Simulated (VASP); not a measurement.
TiO2:

```
Ti O
1.0
     2.96826    0.00000    0.00000
     0.00021    4.70761    0.00000
     1.48357    0.24235    7.08346
Ti O
3 6
Direct
  0.66171 0.52047 0.68450
  0.34464 0.48026 0.31696
  0.00337 0.00039 0.00070
  0.56803 0.81530 0.87283
  0.22941 0.70301 0.54951
  0.90650 0.69184 0.19517
  0.10124 0.30895 0.80624
  0.77793 0.29773 0.45188
  0.44004 0.18544 0.12854
```

- Program: VASP 6.6.1
- Task: relaxation of cell and atoms
- Functional: PBE
- Potentials or basis: VASP PAW PBE potentials, release 64 (Ti_sv, O)
- Cutoff: 600 eV
- k mesh: 8 × 6 × 4
- Occupations: fermi-dirac, width 0.02 eV
- Spin: no spin polarisation

At the start: pressure 4.1 GPa; volume 11.00 Å³/atom.

**Question.** Where does the relaxation end?

**Answer.** Over 37 steps the energy falls by 3.2 meV/atom and the volume is 11.26 Å³/atom (+2.4 %); space group C2/m (No. 12, to 0.1 Å) before and after.

The path:
```
step  energy change (eV)  largest force (eV/Å)  pressure (GPa)  volume (Å³)
   1              0.0000                0.1785            4.13        98.98
   2              0.0144                0.5274           -4.74       103.09
   3             -0.0233                0.1421            0.04       100.76
   4             -0.0262                0.0803            0.04       100.99
   5             -0.0263                0.1379            0.04       101.07
   6             -0.0270                0.0837           -0.01       101.22
   7             -0.0271                0.0547           -0.01       101.18
   8             -0.0276                0.0276            0.02       101.20
   9             -0.0278                0.0587            0.05       101.24
  10             -0.0282                0.0247           -0.02       101.30
  11             -0.0282                0.0212           -0.08       101.35
  12             -0.0283                0.0144            0.08       101.30
  13             -0.0283                0.0145            0.10       101.29
  14             -0.0284                0.0099            0.06       101.32
  15             -0.0284                0.0120           -0.02       101.38
  16             -0.0285                0.0082           -0.02       101.38
  17             -0.0285                0.0112           -0.02       101.38
  18             -0.0285                0.0076            0.01       101.36
  19             -0.0285                0.0087            0.02       101.34
  20             -0.0285                0.0076            0.01       101.35
  21             -0.0285                0.0073            0.00       101.35
  22             -0.0285                0.0092           -0.02       101.35
  23             -0.0285                0.0076           -0.01       101.35
  24             -0.0285                0.0076            0.01       101.34
  25             -0.0285                0.0104            0.02       101.33
  26             -0.0286                0.0174            0.05       101.32
  27             -0.0286                0.0133            0.04       101.32
  28             -0.0286                0.0108            0.00       101.34
  29             -0.0286                0.0135           -0.02       101.35
  30             -0.0286                0.0120           -0.02       101.35
  31             -0.0286                0.0089           -0.02       101.36
  32             -0.0287                0.0123           -0.04       101.37
  33             -0.0287                0.0109           -0.04       101.37
  34             -0.0287                0.0064            0.01       101.34
  35             -0.0287                0.0062            0.02       101.33
  36             -0.0287                0.0050           -0.01       101.34
  37             -0.0287                0.0034            0.00       101.34
```

Final structure:
```xyz
9
Lattice="2.9788 -0.0001 0.0002 0.0001 4.7723 -0.0227 1.4892 0.2118 7.1276" Properties=species:S:1:pos:R:3 pbc="T T T"
Ti    2.9909    2.6063    4.8678
Ti    1.5025    2.3816    2.2473
Ti    0.0069    0.0019    0.0050
O     2.9913    4.0698    6.2071
O     1.5019    3.4551    3.9171
O     2.9914    3.3586    1.3847
O     1.5018    1.6294    5.7304
O     2.9912    1.5327    3.1979
O     1.5020    0.9182    0.9079
```

Run time: the PBE cell relaxation behind this (9 atoms in its input) took 54 min (wall time) on 4 MPI ranks of virtual AMD Turin. The command was `mpirun -np 4 vasp_std > vasp.out`. The host was shared, so the time is rough.
